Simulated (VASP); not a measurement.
Set up this calculation in VASP 6.6.1, as the native input.

* Task: single point
* Functional: PBE
* Dispersion: D3(BJ)
* Potentials or basis: VASP PAW PBE potentials, release 64 (W_sv, Se)
* Cutoff: 400 eV
* k mesh: 12 × 12 × 1
* Occupations: gaussian, width 0.1 eV
* Spin: no spin polarisation
* Dipole correction: yes
* Further INCAR settings: ALGO = Normal; EDIFF = 1e-06; NBANDS = 35; NELMDL = -8

The structure of WSe2 lies in POSCAR:

```
WSe2
1.0
    3.2437854549      0.0000000000      0.0000000000
   -1.6218927274      2.8092006084      0.0000000000
    0.0000000000      0.0000000000     24.4564927163
W Se
2 4
Direct
    0.0000000000      0.0000000000      0.2551111172
    0.3333333333     -0.3333333333      0.5612975538
    0.3333333333      0.6666666667      0.3262220160
    0.6666666667      0.3333333333      0.1840002184
    0.6666666667      0.3333333333      0.6324084527
    1.0000000000      0.0000000000      0.4901866550
```

This cell differs from its parent crystal: layers slid over each other.

The input as run:

INCAR

```
  PREC = Accurate
  ENCUT = 400
  EDIFF = 1E-6
  ISMEAR = 0
  SIGMA = 0.1
  LREAL = F
  LASPH = T
  NELM = 120
  ALGO = Normal
  ISIF = 2
  LWAVE = F
  LCHARG = F
  LDIPOL = T
  IDIPOL = 3
  DIPOL = 0.5 0.5 0.408
  GGA = PE
  IVDW = 12
  NBANDS = 35
  GGA_COMPAT = F
  NELMDL = -8
```

KPOINTS

```
Automatic mesh
0
Gamma
  12 12 1
```

Potentials or basis: VASP PAW PBE potentials, release 64 (W_sv, Se).

The run is started by

```sh
$ cat potpaw_PBE.64/W_sv/POTCAR potpaw_PBE.64/Se/POTCAR > POTCAR
$ mpirun -np 1 vasp_std > vasp.out
```

It gave:

```
Largest force              : 0.153 eV/Å
Band gap on the k mesh     : zero (bands 26 and 27 overlap by 0.41 eV)
Dispersion energy per atom : -0.379 eV
```

Caveat: the cell differs from its parent crystal (layers slid over each other); spin-orbit coupling is left out, which moves the levels of the heavy elements.

Wall time 2.1 min on 1 thread of Intel Xeon 8481C (shared host), peak memory 0.34 GiB.
